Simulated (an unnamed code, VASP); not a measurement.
**Sr2ReNiC6: VASP beside the unnamed code**

```
Re Ni C Sr
1.0
     0.00000    5.56771    0.00000
     5.56771    0.00000    0.00000
     2.78386    2.78386   -3.97502
Re Ni C Sr
1 1 6 2
Direct
  0.50000 0.50000 0.00000
  0.00000 0.00000 0.00000
  0.22770 0.28610 0.00000
  0.28610 0.77230 0.00000
  0.77230 0.71390 0.00000
  0.71390 0.22770 0.00000
  0.25710 0.25710 0.48580
  0.74290 0.74290 0.51420
  0.75000 0.25000 0.50000
  0.25000 0.75000 0.50000
```

Alike in both runs: task single point; functional r2SCAN; k mesh 5 × 5 × 5; occupations fermi-dirac, width 0.05 eV; no spin polarisation.

|  | VASP | unnamed code |
| --- | --- | --- |
| version | VASP 6.6.1 | unnamed code |
| potentials or method | VASP PAW PBE potentials, release 64 (Re, Ni, C, Sr_sv) | PAW plane waves |
| plane-wave cutoff (eV) | 520 | 500 |
| valence electrons in the cell | 61 | 77 |

|  | VASP | unnamed code | unnamed code less VASP |
| --- | --- | --- | --- |
| gap on the k mesh at the Fermi level (eV) | none | none | - |
| pressure (GPa) | 15.4 | 13.5 | -1.89 |
| traceless stress, the component that is largest in VASP (GPa) | 0.74 | 0.77 | +0.032 |
| rms of the force components (eV/Å) | 1.409 | 1.319 | -0.0897 |

VASP's potentials were made for PBE, not for r2SCAN. Atom by atom the forces differ by 0.093 eV/Å (rms over components). A gap of «none» marks a metal or a gap that the smearing closes. With one functional, cell and mesh, what is left measures potentials, basis and numerics. VASP's potentials hold 61 valence electrons a cell and the unnamed code's 77, so a difference there can come from the potentials and not from the codes.

Spin-orbit coupling is off throughout.

Run times:

|  | VASP | unnamed code |
| --- | --- | --- |
| wall time | not given | 19 s |
| run on | 1 core | 1 thread |
| processor | Intel Xeon Platinum 8488C (Sapphire Rapids) | Arm Neoverse V2 |
| launch command | `mpirun -np 1 vasp_std > vasp.out` | `dft run input.yaml --threads 1 --pin off --max-ram 2560MiB --backend cpu --events-out ev --progress --plain --runs-dir out` |

Each run was timed once on a shared host, so it is rough. A time includes anything else that the run computed. The unnamed code was a development build.
